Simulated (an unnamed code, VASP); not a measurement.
CoBr4: VASP beside the unnamed code

```
Co Br
1.0
     6.10919    0.00000    0.00000
     0.00000    6.10919    0.00000
     0.00000    0.00000    6.10919
Co Br
1 4
Direct
  0.00000 0.00000 0.00000
  0.21554 0.78446 0.78446
  0.78446 0.21554 0.78446
  0.78446 0.78446 0.21554
  0.21554 0.21554 0.21554
```

Change from the starting cell: species swapped into the SnI4 type (P-43m, No. 215).

Alike in both runs: functional PBE; k mesh 6 × 6 × 6; occupations gaussian, width 0.01 eV; collinear spin.

The unnamed code relaxed the structure, and its values are those at the end. VASP's run is a single point on that final structure, the one shown.

|  | VASP | unnamed code |
| --- | --- | --- |
| version | VASP 6.6.1 | unnamed code |
| potentials or method | VASP PAW PBE potentials, release 64 (Co, Br) | scalar-relativistic, plane waves, PAW |
| plane-wave cutoff (eV) | 520 | 420 |
| valence electrons in the cell | 37 | 45 |

VASP gave:

* gap on the k mesh at the Fermi level (eV): 0.28
* least direct gap on the mesh (eV): 0.28
* pressure (GPa): 0.0
* rms of the force components (eV/Å): 0.000
* net moment per atom (μB): 1.00
* size of the moment on the site where the two differ most (μB): 0.40

Which values does the unnamed code return?

gap on the k mesh at the Fermi level (eV): 0.30; least direct gap on the mesh (eV): 0.30; pressure (GPa): 0.0; rms of the force components (eV/Å): 0.003; net moment per atom (μB): 1.00; size of the moment on the site where the two differ most (μB): 0.31.

Site moments also hang on the region over which each program counts them. With one functional, cell and mesh, what is left measures potentials, basis and numerics. VASP's potentials hold 37 valence electrons a cell and the unnamed code's 45, so a difference there can come from the potentials and not from the codes.

Time and hardware:

|  | VASP | unnamed code |
| --- | --- | --- |
| wall time | not given | 124 s |
| run on | 1 core | 1 thread |
| processor | AMD EPYC 7R13 (Zen 3) | AMD EPYC 9R45 (Zen 5) |
| launch command | `mpirun -np 1 vasp_std > vasp.out` | `dft run input.yaml --threads 1 --pin off --max-ram 2560MiB --backend cpu --events-out ev --progress --plain --runs-dir out` |

Each time is that of a single run on a shared host, so it is rough. The unnamed code's time covers its whole relaxation, of 10 steps. The unnamed code was a development build. These times show the scale of the cost.
